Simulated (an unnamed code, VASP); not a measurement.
Zr4AlCl in VASP and in the unnamed code

```xyz
6
Lattice="0.0000 4.0847 4.0847 4.0847 0.0000 4.0847 4.0847 4.0847 0.0000" Properties=species:S:1:pos:R:3 pbc="T T T"
Zr    3.0901    5.0794    5.0794
Zr    3.0901    3.0901    3.0901
Zr    5.0794    3.0901    5.0794
Zr    5.0794    5.0794    3.0901
Al    6.1271    6.1271    6.1271
Cl    0.0000    0.0000    0.0000
```

Change from the starting cell: species swapped into the PrYMg4 type (F-43m, No. 216).

Alike in both runs: functional PBE; k mesh 4 × 4 × 4; occupations gaussian, width 0.1 eV; no spin polarisation.

The unnamed code relaxed the structure, and its values are those at the end. VASP's run is a single point on that final structure, the one shown.

|  | VASP | unnamed code |
| --- | --- | --- |
| version | VASP 6.6.1 | unnamed code |
| potentials or method | VASP PAW PBE potentials, release 64 (Zr_sv, Al, Cl) | scalar-relativistic, plane waves, PAW |
| plane-wave cutoff (eV) | 520 | 420 |
| valence electrons in the cell | 58 | 58 |

|  | VASP | unnamed code | unnamed code less VASP |
| --- | --- | --- | --- |
| gap on the k mesh at the Fermi level (eV) | none | none | - |
| pressure (GPa) | 0.0 | 0.0 | -0.04 |

A gap of «none» marks a metal or a gap that the smearing closes.

Run times:

- unnamed code: 25 s of wall time on 1 thread of an Arm Neoverse V1, started by `dft run input.yaml --threads 1 --pin off --max-ram 2048MiB --backend cpu --events-out ev --progress --plain --runs-dir out`.

Each run was timed once on a host shared with other jobs, which can slow it. The unnamed code's time covers its whole relaxation, of 6 steps. The unnamed code was a development build.
